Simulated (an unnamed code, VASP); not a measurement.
## YGaS3: VASP beside the unnamed code

```
Y Ga S
1.0
     4.92000    0.00000    0.00000
     0.00000    4.92000    0.00000
     0.00000    0.00000    4.92000
Y Ga S
1 1 3
Direct
  0.00000 0.00000 0.00000
  0.50000 0.50000 0.50000
  0.50000 0.50000 0.00000
  0.50000 0.00000 0.50000
  0.00000 0.50000 0.50000
```

Alike in both runs: task single point; functional PBE; k mesh 4 × 4 × 4; occupations gaussian, width 0.05 eV; no spin polarisation.

|  | VASP | unnamed code |
| --- | --- | --- |
| version | VASP 6.6.1 | unnamed code |
| potentials or method | VASP PAW PBE potentials, release 64 (Y_sv, Ga_d, S) | scalar-relativistic, plane waves, PAW |
| plane-wave cutoff (eV) | 500 | 420 |
| valence electrons in the cell | 42 | 42 |

```csv
,VASP,unnamed code,unnamed code less VASP
gap on the k mesh at the Fermi level (eV),none,none,-
pressure (GPa),-8.3,-8.3,-0.02
```

A gap of «none» marks a metal or a gap that the smearing closes.

Run times:

- unnamed code: 4.6 s of wall time on 1 thread (processor not recorded), started by `dft run input.yaml --threads 1 --pin off --max-ram 1228MiB --backend cpu --events-out ev --progress --plain --runs-dir out`.

Each time is that of a single run on a host shared with other jobs, which can slow it. A time includes anything else that the run computed. The unnamed code was a development build. These times show the scale of the cost.
